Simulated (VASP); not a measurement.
# SrCd (Fm-3m) in VASP: single point with LDA

Aim: the single point of SrCd with LDA.

Program: VASP 6.6.1. These are calculated values, not measurements. Logs are shortened: lines on timing, memory, paths and dates and some standing lists are left out, and cuts for length are marked.

**1. The cell of the first run**

Symmetry: Fm-3m, No. 225, cubic system. The conventional cell has a = 6.558 Å, b = 6.558 Å, c = 6.558 Å, α = 90.00°, β = 90.00°, γ = 90.00°. Within 4.3 Å of Sr (site symmetry m-3m) lie 6 Cd at 3.28 Å. Cd (site symmetry m-3m) has 6 Sr at 3.28 Å within 4.3 Å.

**2. Single point, LDA**

INCAR reads:

```
PREC = Accurate
ENCUT = 500
EDIFF = 1E-6
ISMEAR = 1
SIGMA = 0.1
LREAL = False
LASPH = True
NELM = 120
ALGO = Normal
ISIF = 2
LWAVE = False
LCHARG = False
NBANDS = 18
GGA_COMPAT = False
```

KPOINTS reads:

```
Automatic mesh
0
Gamma
  7 7 7
```

POSCAR reads:

```
SrCd
1.0
    0.0000000000      3.2788496446      3.2788496446
    3.2788496446      0.0000000000      3.2788496446
    3.2788496446      3.2788496446      0.0000000000
Sr Cd
1 1
Direct
    0.0000000000      0.0000000000      0.0000000000
    0.5000000000      0.5000000000      0.5000000000
```

Potentials or basis: VASP PAW LDA potentials, release 64 (Sr_sv, Cd).

Command:

```
$ cat potpaw_LDA.64/Sr_sv/POTCAR potpaw_LDA.64/Cd/POTCAR > POTCAR
$ mpirun -np 1 vasp_std > vasp.out
```

OUTCAR:

```text
PREC = Accurate
   ENCUT = 500
   EDIFF = 1E-6
   ISMEAR = 1
   LREAL = False
   LASPH = True
   NELM = 120
   ISIF = 2

 ion  position               nearest neighbor table
   1  0.000  0.000  0.000-   2 3.28   2 3.28   2 3.28   2 3.28   2 3.28   2 3.28
   2  0.500  0.500  0.500-   1 3.28   1 3.28   1 3.28   1 3.28   1 3.28   1 3.28

  LATTYP: Found a face centered cubic cell.
 ALAT       =     6.5576992892

  Lattice vectors:

 A1 = (   0.0000000000,   3.2788496446,   3.2788496446)
 A2 = (   3.2788496446,   0.0000000000,   3.2788496446)
 A3 = (   3.2788496446,   3.2788496446,   0.0000000000)

Analysis of symmetry for initial positions (statically):
=====================================================================
 Subroutine PRICEL returns:
 Original cell was already a primitive cell.

 Routine SETGRP: Setting up the symmetry group for a
 face centered cubic supercell.

 Subroutine GETGRP returns: Found 48 space group operations
 (whereof 48 operations were pure point group operations)
 out of a pool of 48 trial point group operations.

The static configuration has the point symmetry O_h .

Analysis of symmetry for dynamics (positions and initial velocities):
=====================================================================
 Subroutine PRICEL returns:
 Original cell was already a primitive cell.

 Routine SETGRP: Setting up the symmetry group for a
 face centered cubic supercell.

 Subroutine GETGRP returns: Found 48 space group operations
 (whereof 48 operations were pure point group operations)
 out of a pool of 48 trial point group operations.

The dynamic configuration has the point symmetry O_h .

 Subroutine INISYM returns: Found 48 space group operations
 (whereof 48 operations are pure point group operations),
 and found     1 'primitive' translations

----------------------------------------------------------------------------------------

                                     Primitive cell

  volume of cell :      70.5009

  direct lattice vectors                    reciprocal lattice vectors
     0.000000000  3.278849645  3.278849645    -0.152492506  0.152492506  0.152492506
     3.278849645  0.000000000  3.278849645     0.152492506 -0.152492506  0.152492506
     3.278849645  3.278849645  0.000000000     0.152492506  0.152492506 -0.152492506

  length of vectors
     4.636993636  4.636993636  4.636993636     0.264124769  0.264124769  0.264124769

  position of ions in fractional coordinates (direct lattice)
     0.000000000  0.000000000  0.000000000
     0.500000000  0.500000000  0.500000000

  ion indices of the primitive-cell ions
   primitive index   ion index
                 1           1
                 2           2

----------------------------------------------------------------------------------------

 KPOINTS: Automatic mesh

Automatic generation of k-mesh.
 Grid dimensions read from file:
 generate k-points for:    7    7    7

 Generating k-lattice:

  Cartesian coordinates                     Fractional coordinates (reciprocal lattice)
    -0.021784644  0.021784644  0.021784644     0.142857143  0.000000000  0.000000000
     0.021784644 -0.021784644  0.021784644     0.000000000  0.142857143  0.000000000
     0.021784644  0.021784644 -0.021784644     0.000000000  0.000000000  0.142857143

  Length of vectors
     0.037732110  0.037732110  0.037732110

  Shift w.r.t. Gamma in fractional coordinates (k-lattice)
     0.000000000  0.000000000  0.000000000

 Subroutine IBZKPT returns following result:
 ===========================================

 Found     20 irreducible k-points:

 Following reciprocal coordinates:
            Coordinates               Weight
  0.000000  0.000000  0.000000      1.000000
  0.142857  0.000000  0.000000      8.000000
  0.285714  0.000000  0.000000      8.000000
  0.428571  0.000000  0.000000      8.000000
  0.142857  0.142857  0.000000      6.000000
  0.285714  0.142857  0.000000     24.000000
[... 12 lines left out ...]
 -0.428571  0.428571  0.142857     24.000000
 -0.285714  0.428571  0.142857     24.000000
   k-points           NKPTS =     20   k-points in BZ     NKDIM =     20   number of bands    NBANDS=     18
   number of dos      NEDOS =    301   number of ions     NIONS =      2
   total plane-waves  NPLWV =  46656
   dimension x,y,z NGX =    36 NGY =   36 NGZ =   36
   dimension x,y,z NGXF=    72 NGYF=   72 NGZF=   72
   ions per type =               1   1
   NGX,Y,Z   is equivalent  to a cutoff of  12.91, 12.91, 12.91 a.u.
   NGXF,Y,Z  is equivalent  to a cutoff of  25.81, 25.81, 25.81 a.u.
 SYSTEM =  unknown system
   PREC   = accura    normal or accurate (medium, high low for compatibility)
   ISTART =      0    job   : 0-new  1-cont  2-samecut
   ICHARG =      2    charge: 1-file 2-atom 10-const
   ISPIN  =      1    spin polarized calculation?
   LNONCOLLINEAR =      F non collinear calculations
   LSORBIT =      F    spin-orbit coupling
   LASPH  =      T    aspherical Exc in radial PAW
   ENCUT  =  500.0 eV  36.75 Ry    6.06 a.u.   8.45  8.45  8.45*2*pi/ulx,y,z
   NELM   =    120;   NELMIN=  2; NELMDL= -5     # of ELM steps
   EDIFF  = 0.1E-05   stopping-criterion for ELM
   LREAL  =      F    real-space projection
   EDIFFG = 0.1E-04   stopping-criterion for IOM
   NSW    =      0    number of steps for IOM
   IBRION =     -1    ionic relax: 0-MD 1-quasi-New 2-CG
   NFREE  =      0    steps in history (QN), initial steepest desc. (CG)
   ISIF   =      2    stress and relaxation
   ISYM   =      2    0-nonsym 1-usesym 2-fastsym
   POTIM  = 0.5000    time-step for ionic-motion
   TEBEG  =    0.0;   TEEND  =   0.0 temperature during run
   PSTRESS=    0.0 pullay stress
   NELECT =      22.0000    total number of electrons
   NUPDOWN=      -1.0000    fix difference up-down
   EMIN   =  10.00;   EMAX   =-10.00  energy-range for DOS
   EFERMI =   0.00;   METHOD = LEGACY
   ISMEAR =     1;   SIGMA  =   0.10  broadening in eV -4-tet -1-fermi 0-gaus
   EFERMI_NEDOS =   21; number of points for ismear=-14 and -15
   IALGO  =     38    algorithm
   IMIX   =      4    mixing-type and parameters
     AMIX     =   0.40;   BMIX     =  1.00
     AMIX_MAG =   1.60;   BMIX_MAG =  1.00
  volume/ion in A,a.u.               =      35.25       237.88
  Fermi-wavevector in a.u.,A,eV,Ry     =   1.110412  2.098375 16.776191  1.233015
  Thomas-Fermi vector in A             =   2.246963
   LORBIT       =      0    0 simple, 1 ext, 2 COOP (PROOUT), +10 PAW based schemes
   GGA     = CA    functional components
   LHFCALC =     F    Hartree Fock is set to
   AEXX    =    0.0000 exact exchange contribution
   IVDW    =     0    specifies the selected vdW correction
   LEPSILON=     F    determine dielectric tensor
   LRPA    =     F    only Hartree local field effects (RPA)
 non-spin polarized calculation
 Methfessel and Paxton  Order N= 1 SIGMA  =   0.10
  energy-cutoff  :      500.00
  volume of cell :       70.50
 maximum number of plane-waves:      1814
 NGX is ok and might be reduce to    36

 number of electron      22.0000005 magnetization

 Free energy of the ion-electron system (eV)
  ---------------------------------------------------
  ext. energy  EPLUGINS =         0.00000000
  ---------------------------------------------------
  free energy    TOTEN  =        -3.65318022 eV

  energy without entropy =       -3.65221259  energy(sigma->0) =       -3.65285767

 E-fermi :   1.6954     XC(G=0):  -8.9925

 val. band max:        1.6818474370   @ k =  -0.2857   0.2857   0.0000
 cond. band min:       1.8912796938   @ k =  -0.4286   0.2857   0.1429
 fundamental gap:      0.2094322568
 Fermi energy:         1.6953968810

 k-point     1 :       0.0000    0.0000    0.0000
  band No.  band energies     occupation
      1     -34.0574      2.00000
      2     -16.1459      2.00000
      3     -16.1459      2.00000
      4     -16.1459      2.00000
      5      -7.2639      2.00000
      6      -7.2639      2.00000
[... 10 lines left out ...]
     17       5.8992      0.00000
     18       5.8992      0.00000

 k-point     2 :       0.1429    0.0000    0.0000
  band No.  band energies     occupation
      1     -34.0564      2.00000
      2     -16.1679      2.00000
      3     -16.1505      2.00000
      4     -16.1505      2.00000
      5      -7.2470      2.00000
      6      -7.2470      2.00000
[... 10 lines left out ...]
     17       7.2976      0.00000
     18       7.2976      0.00000

 k-point     3 :       0.2857    0.0000    0.0000
  band No.  band energies     occupation
      1     -34.0541      2.00000
      2     -16.2166      2.00000
      3     -16.1609      2.00000
      4     -16.1609      2.00000
      5      -7.2098      2.00000
      6      -7.2098      2.00000
[... 10 lines left out ...]
     17       8.5331      0.00000
     18       8.9452      0.00000

 k-point     4 :       0.4286    0.0000    0.0000
  band No.  band energies     occupation
      1     -34.0523      2.00000
      2     -16.2550      2.00000
      3     -16.1691      2.00000
      4     -16.1691      2.00000
      5      -7.1816      2.00000
      6      -7.1816      2.00000
[... 10 lines left out ...]
     17       7.0394      0.00000
     18       9.0594      0.00000

 k-point     5 :       0.1429    0.1429    0.0000
  band No.  band energies     occupation
      1     -34.0560      2.00000
      2     -16.1710      2.00000
      3     -16.1534      2.00000
      4     -16.1534      2.00000
      5      -7.2573      2.00000
      6      -7.2331      2.00000
[... 10 lines left out ...]
     17       6.5552      0.00000
     18       7.0888      0.00000

 k-point     6 :       0.2857    0.1429    0.0000
  band No.  band energies     occupation
      1     -34.0542      2.00000
      2     -16.2049      2.00000
      3     -16.1633      2.00000
      4     -16.1625      2.00000
      5      -7.2366      2.00000
      6      -7.2086      2.00000
[... 10 lines left out ...]
     17       7.5457      0.00000
     18       8.4547      0.00000

 k-point     7 :       0.4286    0.1429    0.0000
  band No.  band energies     occupation
      1     -34.0523      2.00000
      2     -16.2407      2.00000
      3     -16.1757      2.00000
      4     -16.1711      2.00000
      5      -7.2008      2.00000
      6      -7.1927      2.00000
[... 10 lines left out ...]
     17       7.7093      0.00000
     18       8.1462      0.00000

 k-point     8 :      -0.4286    0.1429    0.0000
  band No.  band energies     occupation
      1     -34.0517      2.00000
      2     -16.2516      2.00000
      3     -16.1815      2.00000
      4     -16.1727      2.00000
      5      -7.1971      2.00000
      6      -7.1764      2.00000
[... 10 lines left out ...]
     17       7.5041      0.00000
     18       8.3710      0.00000
[... 145 lines left out ...]
     17       6.6546      0.00000
     18       6.6546      0.00000

 k-point    16 :      -0.4286    0.4286    0.0000
  band No.  band energies     occupation
      1     -34.0507      2.00000
      2     -16.2366      2.00000
      3     -16.1947      2.00000
      4     -16.1833      2.00000
      5      -7.2509      2.00000
      6      -7.2168      2.00000
[... 10 lines left out ...]
     17       6.6180      0.00000
     18       6.7112      0.00000

 k-point    17 :       0.4286    0.2857    0.1429
  band No.  band energies     occupation
      1     -34.0526      2.00000
      2     -16.2245      2.00000
      3     -16.1794      2.00000
      4     -16.1704      2.00000
      5      -7.2299      2.00000
      6      -7.1936      2.00000
[... 10 lines left out ...]
     17       7.0157      0.00000
     18       8.3295      0.00000

 k-point    18 :      -0.4286    0.2857    0.1429
  band No.  band energies     occupation
      1     -34.0513      2.00000
      2     -16.2362      2.00000
      3     -16.1945      2.00000
      4     -16.1785      2.00000
      5      -7.2229      2.00000
      6      -7.1828      2.00000
[... 10 lines left out ...]
     17       7.4570      0.00000
     18       8.1559      0.00000

 k-point    19 :      -0.4286    0.4286    0.1429
  band No.  band energies     occupation
      1     -34.0509      2.00000
      2     -16.2321      2.00000
      3     -16.1934      2.00000
      4     -16.1875      2.00000
      5      -7.2444      2.00000
      6      -7.2040      2.00000
[... 10 lines left out ...]
     17       6.6546      0.00000
     18       7.6652      0.00000

 k-point    20 :      -0.2857    0.4286    0.1429
  band No.  band energies     occupation
      1     -34.0507      2.00000
      2     -16.2176      2.00000
      3     -16.2155      2.00000
      4     -16.1874      2.00000
      5      -7.2438      2.00000
      6      -7.1861      2.00000
[... 10 lines left out ...]
     17       6.6668      0.00000
     18       7.8985      0.00000

------------------------ aborting loop because EDIFF is reached ----------------------------------------

  FORCE on cell =-STRESS in cart. coord.  units (eV):
  Direction    XX          YY          ZZ          XY          YZ          ZX
  --------------------------------------------------------------------------------------
  -------------------------------------------------------------------------------------
  Total        0.0493554      0.0493554      0.0493554      0.0000000      0.0000000      0.0000000
  in kB        1.1216337      1.1216337      1.1216337      0.0000000      0.0000000      0.0000000
  external PRESSURE =       1.1216337 kB  Pullay stress =       0.0000000 kB

 VOLUME and BASIS-vectors are now :
 -----------------------------------------------------------------------------
  energy-cutoff  :      500.00
  volume of cell :       70.50
      direct lattice vectors                 reciprocal lattice vectors
     0.000000000  3.278849645  3.278849645    -0.152492506  0.152492506  0.152492506
     3.278849645  0.000000000  3.278849645     0.152492506 -0.152492506  0.152492506
     3.278849645  3.278849645  0.000000000     0.152492506  0.152492506 -0.152492506

 POSITION                                       TOTAL-FORCE (eV/Angst)
 -----------------------------------------------------------------------------------
      0.00000      0.00000      0.00000         0.000000      0.000000      0.000000
      3.27885      3.27885      3.27885         0.000000     -0.000000     -0.000000
 -----------------------------------------------------------------------------------
    total drift:                                0.000000      0.000000      0.000000

  FREE ENERGIE OF THE ION-ELECTRON SYSTEM (eV)
  ---------------------------------------------------
  free  energy   TOTEN  =        -3.6531802164 eV

  energy  without entropy=       -3.6522125855  energy(sigma->0) =       -3.65285767
```

Wall time 20 s (1 thread of Intel Xeon (Emerald Rapids), shared host); peak memory 0.18 GiB.

What came out:

```
Free energy            : -3.6532 eV
Pressure               : 0.1 GPa
Band gap on the k mesh : zero (bands 11 and 12 overlap by 2.86 eV)
```

The gap in the log of VASP goes by the Fermi energy; the results here count the filled bands.